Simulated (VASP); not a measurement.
Runs of VASP 6.6.1 on AgO. The structure is that of space group F-43m (No. 216), or close to it. The cells are those of the table. 

```csv
cell,gap on the mesh (eV),pressure (GPa)
"a = 3.576 Å, angles 60.0°, 2 atoms",none,-6.0
"a = 3.363, b = 3.363, c = 3.320 Å, angles 60.4, 60.4, 59.2°, 2 atoms",none,(a)
"a = 3.278, b = 3.278, c = 3.235 Å, angles 60.4, 60.4, 59.1°, 2 atoms",none,38.1
"a = 3.321, b = 3.321, c = 3.235 Å, angles 60.9, 60.9, 58.3°, 2 atoms",none,(b)
"a = 3.278, b = 3.278, c = 3.320 Å, angles 59.6, 59.6, 60.9°, 2 atoms",none,31.3
```

Alike in all rows: task single point; level PBEsol; potentials or basis VASP PAW PBE potentials, release 64 (Ag, O); no spin polarisation; k mesh 18 × 18 × 18; cutoff (eV) 520; smearing gaussian 0.15 eV.

Problem. Estimate the missing entries.

Solution. (a) 19.8; (b) 31.2.

Caveats: the PAW data sets were made with another functional, which shifts forces and pressure a little; an odd number of electrons without spin polarisation forces a metal; a magnetic or distorted state may lie lower; the cell stands under pressure (at least some runs); the cell stands under tension (at least some runs).

A k mesh can miss the band edges, and the runs leave out spin-orbit coupling on Ag.

A gap of «none» marks levels without a gap at the run's occupations.

Time and hardware: 5 timed runs behind this (PBEsol single point; inputs of 2 atoms) took 1.8 to 4.7 min of wall time each (median 2.6 min), on one MPI rank of Intel Xeon Platinum 8488C (Sapphire Rapids). Launch command: `mpirun -np 1 vasp_std > vasp.out`. The hosts were shared with other jobs.
